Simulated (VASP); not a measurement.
A run of VASP 6.6.1:

The input INCAR:

```
SYSTEM = WS2
ALGO = Normal ; DIPOL = 0.5 0.5 0.366
EDIFF = 1E-6 ; ENCUT = 400
GGA = PS ; GGA_COMPAT = .FALSE.
IDIPOL = 3 ; ISIF = 2
ISMEAR = 0 ; IVDW = 12
LASPH = .TRUE. ; LCHARG = .FALSE.
LDIPOL = .TRUE. ; LREAL = .FALSE.
LWAVE = .FALSE. ; NBANDS = 20
NELM = 120 ; NELMDL = -8
PREC = Accurate ; SIGMA = 0.04
```

Contents of KPOINTS:

```
k-points
0
G
  12 12 1
  0 0 0
```

The input POSCAR:

```
WS2
1.0
    3.1525916667      0.0000000000      0.0000000000
   -1.5762958334      2.7302244712      0.0000000000
    0.0000000000      0.0000000000     24.5400000000
S W
2 1
Direct
    0.6666666667      0.3333333333      0.3021438601
    0.6666666667      0.3333333333      0.4293047905
    0.3333333333      0.6666666667      0.3657844180
```

Potentials or basis: VASP PAW PBE potentials, release 64 (S, W_sv).

The run is started by

```sh
$ cat potpaw_PBE.64/S/POTCAR potpaw_PBE.64/W_sv/POTCAR > POTCAR
$ mpirun -np 1 vasp_std > vasp.out
```

Hardware: 1 thread of Intel(R) Xeon(R) Platinum 8259CL CPU @ 2.50GHz (Skylake/Cascade Lake) (shared host).

How long does it take, and how much memory?

It took 77 s on 1 thread of Intel(R) Xeon(R) Platinum 8259CL CPU @ 2.50GHz (Skylake/Cascade Lake) (shared host), peak memory 0.3 GiB. Counts: scf iterations 25, k points 19.
